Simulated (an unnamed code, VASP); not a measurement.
MoS2: VASP beside the unnamed code

File INCAR:

```
SYSTEM = MoS2
PREC = Accurate
ENCUT = 520
EDIFF = 1E-6
ISMEAR = 0
SIGMA = 0.04
LREAL = .False.
LASPH = .True.
NELM = 100
ALGO = Normal
ISIF = 2
LWAVE = .False.
LCHARG = .False.
LDIPOL = .True.
IDIPOL = 3
DIPOL = 0.5 0.5 0.401
GGA = PS
IVDW = 12
NBANDS = 64
```

KPOINTS

```
regular mesh
0
Gamma
  6 6 1
  0 0 0
```

File POSCAR:

```
MoS2
1.0
    6.1640629031      0.0000000000      0.0000000000
   -3.0820314516      5.3382350646      0.0000000000
    0.0000000000      0.0000000000     22.7200000000
S Mo
8 4
Direct
    0.3333333333      0.1666666667      0.3312285286
    0.3358746606      0.6681211670      0.3312308772
    0.8344737779      0.1691938675      0.3312324101
    0.8345236697      0.6679615656      0.3312448908
    0.3317710471      0.1650585695      0.4697680755
    0.3375141596      0.6682255279      0.4698111919
    0.8344717409      0.1707660259      0.4698117739
    0.8345087592      0.6679581581      0.4704617046
    0.1679155464      0.3346991802      0.4005651054
    0.1674962649      0.8329670639      0.4006306740
    0.6665884237      0.3349999502      0.4006348931
    0.6695723362      0.8359777075      0.4006355274
```

Input for the unnamed code:

```yaml
crystal:
  lattice:
    - [6.1640629031, 0.0, 0.0]
    - [-3.0820314516, 5.3382350646, 0.0]
    - [0.0, 0.0, 22.72]
  atoms:
    - { symbol: S, position: [0.3333333333, 0.1666666667, 0.3312285286] }
    - { symbol: S, position: [0.3358746606, 0.668121167, 0.3312308772] }
    - { symbol: S, position: [0.8344737779, 0.1691938675, 0.3312324101] }
    - { symbol: S, position: [0.8345236697, 0.6679615656, 0.3312448908] }
    - { symbol: Mo, position: [0.1679155464, 0.3346991802, 0.4005651054] }
    - { symbol: Mo, position: [0.1674962649, 0.8329670639, 0.400630674] }
    - { symbol: Mo, position: [0.6665884237, 0.3349999502, 0.4006348931] }
    - { symbol: Mo, position: [0.6695723362, 0.8359777075, 0.4006355274] }
    - { symbol: S, position: [0.3317710471, 0.1650585695, 0.4697680755] }
    - { symbol: S, position: [0.3375141596, 0.6682255279, 0.4698111919] }
    - { symbol: S, position: [0.8344717409, 0.1707660259, 0.4698117739] }
    - { symbol: S, position: [0.8345087592, 0.6679581581, 0.4704617046] }
basis:
  ecutwfc: 420
kpoints:
  mp_grid: { grid: [6, 6, 1] }
hamiltonian:
  xc: pbesol
  dispersion: d3bj
  pseudopotentials: { kind: paw, paw: { folder: soft_1 } }
scf:
  occupations: { method: gaussian, width: 0.04 }
  n_extra_bands: 10
  max_iter: 160
output:
  forces: true
  eigenvalues: true
  write_density: true
  write_potential: true
  elf: true
  volumetric_format: npy
efield:
  axis: 3
  dipole_correction: true
```

Alike in both runs: task single point; functional PBEsol; dispersion D3(BJ); k mesh 6 × 6 × 1; occupations gaussian, width 0.04 eV; no spin polarisation.

|  | VASP | unnamed code |
| --- | --- | --- |
| version | VASP 6.6.1 | unnamed code |
| potentials or method | VASP PAW PBE potentials, release 64 (S, Mo_sv), cutoff 520 eV | scalar-relativistic, plane waves, PAW |
| valence electrons in the cell | 104 | 104 |

The unnamed code gave:

```
gap on the k mesh at the Fermi level (eV) : 1.85
least direct gap on the mesh (eV)         : 1.85
rms of the force components (eV/Å)        : 0.047
```

Task: What did VASP give for the same quantities?

Result: gap on the k mesh at the Fermi level (eV): 1.86; least direct gap on the mesh (eV): 1.86; rms of the force components (eV/Å): 0.047.

VASP's potentials were made for PBE, not for PBEsol, and the unnamed code warns of the same on its side.

Time and hardware:

|  | VASP | unnamed code |
| --- | --- | --- |
| wall time | not given | 35 s |
| run on | 1 core | 4 threads |
| processor | Intel Xeon 6975P-C (Granite Rapids) | Intel Xeon Platinum 8259CL (Skylake/Cascade Lake) |
| launch command | `mpirun -np 1 vasp_std > vasp.out` | `dft run input.yaml --threads 4 --pin off --max-ram 10240MiB --backend cpu --events-out ev --progress --plain --runs-dir out` |

Each run was timed once on a shared host, so it is rough. A run may also have computed things that aren't shown. The unnamed code was a development build.
